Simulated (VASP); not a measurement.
# BaCdSbF in VASP: further runs

BaCdSbF is run at these levels: PBE; tasks: single point.

All numbers are computed with VASP 6.6.1; they aren't measurements. Logs are shortened: lines on timing, memory, paths and dates and some standing lists are left out, and cuts for length are marked.

**1. The cell of the first run**

The cell holds a disordered packing, 8 atoms: a = 5.560 Å, b = 6.592 Å, c = 5.039 Å, α = 70.49°, β = 81.14°, γ = 75.26°.

**2. Single point, PBE**

Input file INCAR:

```
SYSTEM = BaCdSbF
PREC     = Accurate       ! precision mode
ENCUT    = 520            ! plane-wave cutoff, eV
EDIFF    = 1E-6           ! SCF threshold, eV
ISMEAR   = -1             ! smearing method
SIGMA    = 0.1            ! smearing width, eV
LREAL    = .False.        ! projectors in reciprocal space
LASPH    = .True.         ! aspherical terms in the spheres
NELM     = 120            ! most SCF steps
ALGO     = Normal         ! electronic algorithm
ISIF     = 2              ! what is computed and relaxed
LWAVE    = .False.        ! write WAVECAR
LCHARG   = .False.        ! write CHGCAR
GGA      = PE             ! functional
NBANDS   = 44             ! bands
GGA_COMPAT= .False.
```

Input file KPOINTS:

```
Automatic mesh
0
Gamma
  3 2 3
  0 0 0
```

Input file POSCAR:

```
BaCdSbF
1.0
    5.5291270000      0.4245560000      0.4016120000
    1.1072880000      6.3803170000      1.2315340000
    0.3637820000      0.7149530000      4.9743370000
Ba Cd Sb F
2 2 2 2
Direct
    0.0833598780      0.1913447485      0.4574495273
    0.9189195514      0.8760762420      0.1304198334
    0.1552011706      0.6070977729      0.7204587865
    0.6531186138      0.5449548688      0.5985047410
    0.5920315787      0.9322143367      0.6588271689
    0.4484121089      0.5101292597      0.1821763963
    0.2438574553      0.1907425451      0.9150349062
    0.8267521426      0.2724861207      0.9856474333
```

Potentials or basis: VASP PAW PBE potentials, release 64 (Ba_sv, Cd, Sb, F).

Started as:

```
$ cat potpaw_PBE.64/Ba_sv/POTCAR potpaw_PBE.64/Cd/POTCAR potpaw_PBE.64/Sb/POTCAR potpaw_PBE.64/F/POTCAR > POTCAR
$ mpirun -np 1 vasp_std > vasp.out
```

OUTCAR:

```text
SYSTEM = BaCdSbF
   PREC = Accurate
   ENCUT = 520
   EDIFF = 1E-6
   ISMEAR = -1
   LREAL = .False.
   LASPH = .True.
   NELM = 120
   ISIF = 2
   GGA = PE

 ion  position               nearest neighbor table
   1  0.083  0.191  0.457-   7 2.60   7 2.74   8 2.79   8 2.97   5 3.04   4 3.07   6 3.13   2 3.40
                             5 3.43   2 3.46   3 3.55   3 3.57   6 3.82   3 3.84   2 4.16
   2  0.919  0.876  0.130-   8 2.40   7 2.92   5 3.06   5 3.08   3 3.09   4 3.11   3 3.19   6 3.28
                             1 3.40   1 3.46   6 3.91   5 4.14   1 4.16
   3  0.155  0.607  0.720-   7 2.53   4 2.70   6 2.85   2 3.09   4 3.10   6 3.11   2 3.19   5 3.31
                             5 3.54   1 3.55   1 3.57   1 3.84
   4  0.653  0.545  0.599-   8 2.31   5 2.60   6 2.63   3 2.70   6 2.94   1 3.07   3 3.10   2 3.11

   5  0.592  0.932  0.659-   4 2.60   7 2.71   1 3.04   2 3.06   2 3.08   6 3.30   3 3.31   1 3.43
                             3 3.54   6 3.72   2 4.14
   6  0.448  0.510  0.182-   8 2.56   4 2.63   3 2.85   4 2.94   3 3.11   1 3.13   2 3.28   5 3.30
                             5 3.72   1 3.82   2 3.91
   7  0.244  0.191  0.915-   3 2.53   1 2.60   5 2.71   1 2.74   2 2.92
   8  0.827  0.272  0.986-   4 2.31   2 2.40   6 2.56   1 2.79   1 2.97

  LATTYP: Found a triclinic cell.
 ALAT       =     5.5599267421
 B/A-ratio  =     2.0491194584
 C/A-ratio  =     3.2193939105
 COS(alpha) =     0.0021342585
 COS(beta)  =     0.5413656774
 COS(gamma) =     0.8288052909

  Lattice vectors:

 A1 = (  -5.5291270000,  -0.4245560000,  -0.4016120000)
 A2 = (  -9.9509660000,   5.5312050000,   0.4283100000)
 A3 = (  -8.1074850000, -13.9001430000,  -7.8390170000)

Analysis of symmetry for initial positions (statically):
=====================================================================
 Subroutine PRICEL returns:
 Original cell was already a primitive cell.

 Routine SETGRP: Setting up the symmetry group for a
 triclinic supercell.

 Subroutine GETGRP returns: Found  1 space group operations
 (whereof  1 operations were pure point group operations)
 out of a pool of  2 trial point group operations.

The static configuration has the point symmetry C_1 .

Analysis of symmetry for dynamics (positions and initial velocities):
=====================================================================
 Subroutine PRICEL returns:
 Original cell was already a primitive cell.

 Routine SETGRP: Setting up the symmetry group for a
 triclinic supercell.

 Subroutine GETGRP returns: Found  1 space group operations
 (whereof  1 operations were pure point group operations)
 out of a pool of  2 trial point group operations.

The dynamic configuration has the point symmetry C_1 .

 Subroutine INISYM returns: Found  1 space group operations
 (whereof  1 operations are pure point group operations),
 and found     1 'primitive' translations

----------------------------------------------------------------------------------------

                                     Primitive cell

  volume of cell :     167.8518

  direct lattice vectors                    reciprocal lattice vectors
     5.529127000  0.424556000  0.401612000     0.183836951 -0.030145727 -0.009111525
     1.107288000  6.380317000  1.231534000    -0.010871204  0.162986910 -0.022630801
     0.363782000  0.714953000  4.974337000    -0.012150939 -0.037918025  0.207370329

  length of vectors
     5.559926742  6.591753009  5.038603351     0.186514903  0.164909276  0.211158413

  position of ions in fractional coordinates (direct lattice)
     0.083359878  0.191344749  0.457449527
     0.918919551  0.876076242  0.130419833
     0.155201171  0.607097773  0.720458786
     0.653118614  0.544954869  0.598504741
     0.592031579  0.932214337  0.658827169
     0.448412109  0.510129260  0.182176396
     0.243857455  0.190742545  0.915034906
     0.826752143  0.272486121  0.985647433

  ion indices of the primitive-cell ions
   primitive index   ion index
                 1           1
                 2           2
                 3           3
                 4           4
                 5           5
                 6           6
                 7           7
                 8           8

----------------------------------------------------------------------------------------

 KPOINTS: Automatic mesh

Automatic generation of k-mesh.
 Grid dimensions read from file:
 generate k-points for:    3    2    3

 Generating k-lattice:

  Cartesian coordinates                     Fractional coordinates (reciprocal lattice)
     0.061278984 -0.010048576 -0.003037175     0.333333333  0.000000000  0.000000000
    -0.005435602  0.081493455 -0.011315401     0.000000000  0.500000000 -0.000000000
    -0.004050313 -0.012639342  0.069123443    -0.000000000  0.000000000  0.333333333

  Length of vectors
     0.062171634  0.082454638  0.070386138

  Shift w.r.t. Gamma in fractional coordinates (k-lattice)
     0.000000000  0.000000000  0.000000000

 Subroutine IBZKPT returns following result:
 ===========================================

 Found     10 irreducible k-points:

 Following reciprocal coordinates:
            Coordinates               Weight
  0.000000  0.000000  0.000000      1.000000
  0.333333  0.000000 -0.000000      2.000000
 -0.000000  0.500000 -0.000000      1.000000
  0.333333  0.500000 -0.000000      2.000000
  0.000000 -0.000000  0.333333      2.000000
  0.333333 -0.000000  0.333333      2.000000
 -0.333333 -0.000000  0.333333      2.000000
 -0.000000  0.500000  0.333333      2.000000
  0.333333  0.500000  0.333333      2.000000
 -0.333333  0.500000  0.333333      2.000000
   k-points           NKPTS =     10   k-points in BZ     NKDIM =     10   number of bands    NBANDS=     44
   number of dos      NEDOS =    301   number of ions     NIONS =      8
   total plane-waves  NPLWV =  84000
   dimension x,y,z NGX =    42 NGY =   50 NGZ =   40
   dimension x,y,z NGXF=    84 NGYF=  100 NGZF=   80
   ions per type =               2   2   2   2
   NGX,Y,Z   is equivalent  to a cutoff of  12.56, 12.61, 13.20 a.u.
   NGXF,Y,Z  is equivalent  to a cutoff of  25.12, 25.22, 26.40 a.u.
 SYSTEM =  BaCdSbF
   PREC   = accura    normal or accurate (medium, high low for compatibility)
   ISTART =      0    job   : 0-new  1-cont  2-samecut
   ICHARG =      2    charge: 1-file 2-atom 10-const
   ISPIN  =      1    spin polarized calculation?
   LNONCOLLINEAR =      F non collinear calculations
   LSORBIT =      F    spin-orbit coupling
   LASPH  =      T    aspherical Exc in radial PAW
   ENCUT  =  520.0 eV  38.22 Ry    6.18 a.u.  10.34 12.26  9.37*2*pi/ulx,y,z
   NELM   =    120;   NELMIN=  2; NELMDL= -5     # of ELM steps
   EDIFF  = 0.1E-05   stopping-criterion for ELM
   LREAL  =      F    real-space projection
[... 7 lines left out ...]
   TEBEG  =    0.0;   TEEND  =   0.0 temperature during run
   PSTRESS=    0.0 pullay stress
   NELECT =      68.0000    total number of electrons
   NUPDOWN=      -1.0000    fix difference up-down
   EMIN   =  10.00;   EMAX   =-10.00  energy-range for DOS
   EFERMI =   0.00;   METHOD = LEGACY
   ISMEAR =    -1;   SIGMA  =   0.10  broadening in eV -4-tet -1-fermi 0-gaus
   EFERMI_NEDOS =   21; number of points for ismear=-14 and -15
   IALGO  =     38    algorithm
   IMIX   =      4    mixing-type and parameters
     AMIX     =   0.40;   BMIX     =  1.00
     AMIX_MAG =   1.60;   BMIX_MAG =  1.00
  volume/ion in A,a.u.               =      20.98       141.59
  Fermi-wavevector in a.u.,A,eV,Ry     =   1.211349  2.289117 19.964720  1.467366
  Thomas-Fermi vector in A             =   2.346867
   LORBIT       =      0    0 simple, 1 ext, 2 COOP (PROOUT), +10 PAW based schemes
   GGA     = PE    functional components
   LHFCALC =     F    Hartree Fock is set to
   AEXX    =    0.0000 exact exchange contribution
   IVDW    =     0    specifies the selected vdW correction
   LEPSILON=     F    determine dielectric tensor
   LRPA    =     F    only Hartree local field effects (RPA)
 non-spin polarized calculation
  energy-cutoff  :      520.00
  volume of cell :      167.85
 maximum number of plane-waves:      4536
 NGX is ok and might be reduce to    42

 number of electron      67.9999984 magnetization

 Free energy of the ion-electron system (eV)
  ---------------------------------------------------
  ext. energy  EPLUGINS =         0.00000000
  ---------------------------------------------------
  free energy    TOTEN  =       -22.79297943 eV

  energy without entropy =      -22.71876637  energy(sigma->0) =      -22.75587290

 E-fermi :   5.6029     XC(G=0): -10.4647

 val. band max:        5.4712479982   @ k =  -0.0000   0.5000  -0.0000
 cond. band min:       5.6240441866   @ k =  -0.3333   0.5000   0.3333
 fundamental gap:      0.1527961884
 Fermi energy:         5.6028860107

 k-point     1 :       0.0000    0.0000    0.0000
  band No.  band energies     occupation
      1     -22.4650      2.00000
      2     -22.0296      2.00000
      3     -18.6053      2.00000
      4     -17.5924      2.00000
      5      -8.4050      2.00000
      6      -8.3314      2.00000
[... 36 lines left out ...]
     43       9.8816      0.00000
     44      10.6209      0.00000

 k-point     2 :       0.3333    0.0000   -0.0000
  band No.  band energies     occupation
      1     -22.4587      2.00000
      2     -22.0326      2.00000
      3     -18.6009      2.00000
      4     -17.6030      2.00000
      5      -8.3822      2.00000
      6      -8.3273      2.00000
[... 36 lines left out ...]
     43      10.1247      0.00000
     44      10.9039      0.00000

 k-point     3 :      -0.0000    0.5000   -0.0000
  band No.  band energies     occupation
      1     -22.4473      2.00000
      2     -22.0482      2.00000
      3     -18.6093      2.00000
      4     -17.5926      2.00000
      5      -8.3616      2.00000
      6      -8.1842      2.00000
[... 318 lines left out ...]
     43      10.1678      0.00000
     44      10.7396      0.00000

 k-point    10 :      -0.3333    0.5000    0.3333
  band No.  band energies     occupation
      1     -22.3624      2.00000
      2     -22.1009      2.00000
      3     -18.6449      2.00000
      4     -17.6407      2.00000
      5      -8.6573      2.00000
      6      -8.1551      2.00000
[... 36 lines left out ...]
     43      10.2810      0.00000
     44      10.6978      0.00000

------------------------ aborting loop because EDIFF is reached ----------------------------------------

  FORCE on cell =-STRESS in cart. coord.  units (eV):
  Direction    XX          YY          ZZ          XY          YZ          ZX
  --------------------------------------------------------------------------------------
  -------------------------------------------------------------------------------------
  Total       25.2494370     23.3692308     21.7293183     -4.0395197      2.9218171     -0.4427991
  in kB      241.0107138    223.0637858    207.4105066    -38.5579892     27.8893043     -4.2266024
  external PRESSURE =     223.8283354 kB  Pullay stress =       0.0000000 kB

 VOLUME and BASIS-vectors are now :
 -----------------------------------------------------------------------------
  energy-cutoff  :      520.00
  volume of cell :      167.85
      direct lattice vectors                 reciprocal lattice vectors
     5.529127000  0.424556000  0.401612000     0.183836951 -0.030145727 -0.009111525
     1.107288000  6.380317000  1.231534000    -0.010871204  0.162986910 -0.022630801
     0.363782000  0.714953000  4.974337000    -0.012150939 -0.037918025  0.207370329

 POSITION                                       TOTAL-FORCE (eV/Angst)
 -----------------------------------------------------------------------------------
      0.83919      1.58329      2.54463        -0.720989     -0.000176     -0.873504
      6.09834      6.07302      2.09672         0.404464      0.553085     -0.563447
      1.79245      4.45446      4.39380        -0.743566     -0.639427     -0.492793
      4.43232      4.18217      3.91059         0.222207     -0.866980      0.291536
      4.54532      6.67020      4.66305         0.077232      0.892896      1.089207
      3.11046      3.57541      1.71454         0.581671      0.357781      0.366300
      1.89240      1.97474      4.88453         0.824025     -0.371277      0.335569
      5.23150      2.79424      5.57055        -0.645043      0.074098     -0.152868
 -----------------------------------------------------------------------------------
    total drift:                               -0.000810      0.000022     -0.000200

  FREE ENERGIE OF THE ION-ELECTRON SYSTEM (eV)
  ---------------------------------------------------
  free  energy   TOTEN  =       -22.7929794336 eV

  energy  without entropy=      -22.7187663732  energy(sigma->0) =      -22.75587290
```

It took 84 s on 1 thread of Intel Xeon Platinum 8375C at 2.90GHz (Ice Lake), shared host; peak memory 0.32 GiB.

Results:

* Free energy: -22.7930 eV
* Pressure: 22.4 GPa
* Largest force: 1.411 eV/Å
* Band gap on the k mesh: zero (bands 34 and 35 overlap by 0.15 eV)

Forces on the atoms (eV/Å):
```
Ba  -0.721  0.000 -0.874
Ba   0.404  0.553 -0.563
Cd  -0.744 -0.639 -0.493
Cd   0.222 -0.867  0.292
Sb   0.077  0.893  1.089
Sb   0.582  0.358  0.366
F    0.824 -0.371  0.336
F   -0.645  0.074 -0.153
```

Caveat: the k points lie up to 0.52 Å⁻¹ apart; spin-orbit coupling is left out, which moves the levels of the heavy elements.

[end of part 1 of 2]

The gap in the log of VASP goes by the Fermi energy; the results here count the filled bands.